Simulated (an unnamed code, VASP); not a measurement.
Co: VASP beside the unnamed code

File INCAR:

```
SYSTEM = Co
PREC = Accurate
ENCUT = 520
EDIFF = 1E-6
ISMEAR = -1
SIGMA = 0.1
LREAL = .FALSE.
LASPH = .TRUE.
NELM = 80
ALGO = Normal
ISIF = 2
LWAVE = .FALSE.
LCHARG = .TRUE.
GGA = CA
LELF = .TRUE.
LVHAR = .TRUE.
NBANDS = 10
```

The input KPOINTS:

```
regular mesh
0
G
  16 16 16
  0 0 0
```

The input POSCAR:

```
Co
1.0
    2.1637880210      0.0000000000      0.0000000000
    0.0000000000      2.1637880210      0.0000000000
    0.0000000000      0.0000000000      2.1637880210
Co
1
Direct
    0.0000000000      0.0000000000      0.0000000000
```

Input for the unnamed code:

```yaml
crystal:
  lattice:
    - [2.163788021, 0.0, 0.0]
    - [0.0, 2.163788021, 0.0]
    - [0.0, 0.0, 2.163788021]
  atoms:
    - { symbol: Co, position: [0.0, 0.0, 0.0] }
hamiltonian:
  xc: lda
  pseudopotentials:
    kind: paw
    paw:
      Co: "pseudopotentials/Co.paw"
basis:
  ecutwfc: 420
  fft_grid_basis: typed
kpoints:
  mp_grid: { grid: [16, 16, 16], shift: [0, 0, 0] }
magnetization:
  spin_polarized: false
scf:
  occupations: { method: fermi_dirac, width: 0.1 }
  lower_state_search: "off"
output:
  stress: true
```

Alike in both runs: task single point; functional LDA; k mesh 16 × 16 × 16; occupations fermi-dirac, width 0.1 eV; no spin polarisation.

|  | VASP | unnamed code |
| --- | --- | --- |
| version | VASP 6.6.1 | unnamed code |
| potentials or method | VASP PAW LDA potentials, release 64 (Co), cutoff 520 eV | plane waves (420 eV) with PAW, scalar-relativistic |
| valence electrons in the cell | 9 | 17 |

|  | VASP | unnamed code | unnamed code less VASP |
| --- | --- | --- | --- |
| pressure (GPa) | 21.6 | 23.3 | +1.70 |

LDA's correlation is that of Perdew and Zunger in VASP and of Perdew and Wang (1992) in the unnamed code. VASP's potentials hold 9 valence electrons a cell and the unnamed code's 17, so a difference there can come from the potentials and not from the codes.

Cost of the runs:

|  | VASP | unnamed code |
| --- | --- | --- |
| wall time | not given | 0.91 s |
| run on | 1 core | 2 threads |
| processor | Intel Xeon 8259CL | Arm Neoverse V1 |
| launch command | `mpirun -np 1 vasp_std > vasp.out` | not recorded |

Each time is that of a single run on a host shared with other jobs, which can slow it. A run may also have computed things that aren't shown. The unnamed code was a development build. These times show the scale of the cost.
